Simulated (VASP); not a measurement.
Bi2S3:

```
Bi S
1.0
     4.38460    0.00000    0.00000
    -2.19230    3.79717    0.00000
     0.00000    0.00000    8.08794
Bi S
2 3
Direct
  0.00000 0.00000 0.50000
  0.66667 0.33333 0.00000
  0.66667 0.33333 0.50000
  0.33333 0.66667 0.80509
  0.33333 0.66667 0.19491
```

The cell was generated, and may not be a known phase.

| Item | Value |
| --- | --- |
| Program | VASP 6.6.1 |
| Task | relaxation of cell and atoms |
| Functional | PBE |
| Potentials or basis | VASP PAW PBE potentials, release 64 (Bi_d, S) |
| Cutoff | 500 eV |
| k mesh | 3 × 3 × 2 |
| Occupations | gaussian, width 0.15 eV |
| Spin | no spin polarisation |

At the start: pressure 1.0 GPa; volume 26.93 Å³/atom.

Task: How do energy, volume and symmetry change on relaxing?

Result: Over 4 steps the energy falls by 3.0 meV/atom and the volume is 27.33 Å³/atom (+1.5 %); space group P-6m2 (No. 187, to 0.1 Å) before and after.

The path:
```tsv
step	energy change (eV)	largest force (eV/Å)	pressure (GPa)	volume (Å³)
1	0.0000	0.0186	0.96	134.66
2	-0.0119	0.0578	-0.56	137.82
3	-0.0128	0.0429	-0.24	137.13
4	-0.0152	0.0063	-0.15	136.63
```

Final structure:
```
Bi S
1.0
     4.43142    0.00000    0.00000
    -2.21571    3.83772    0.00000
     0.00000    0.00000    8.03396
Bi S
2 3
Cartesian
  0.0000 0.0000 4.0170
  2.2157 1.2792 0.0000
  2.2157 1.2792 4.0170
  0.0000 2.5585 6.4692
  0.0000 2.5585 1.5647
```

Caveat: the k points lie up to 0.55 Å⁻¹ apart in the final cell.

The PBE cell relaxation behind this (5 atoms in its input) took 2.2 min of wall time on one MPI rank of Intel Xeon 8481C. Command: `mpirun -np 1 vasp_std > vasp.out`. The host was shared with other jobs, which can slow a run.
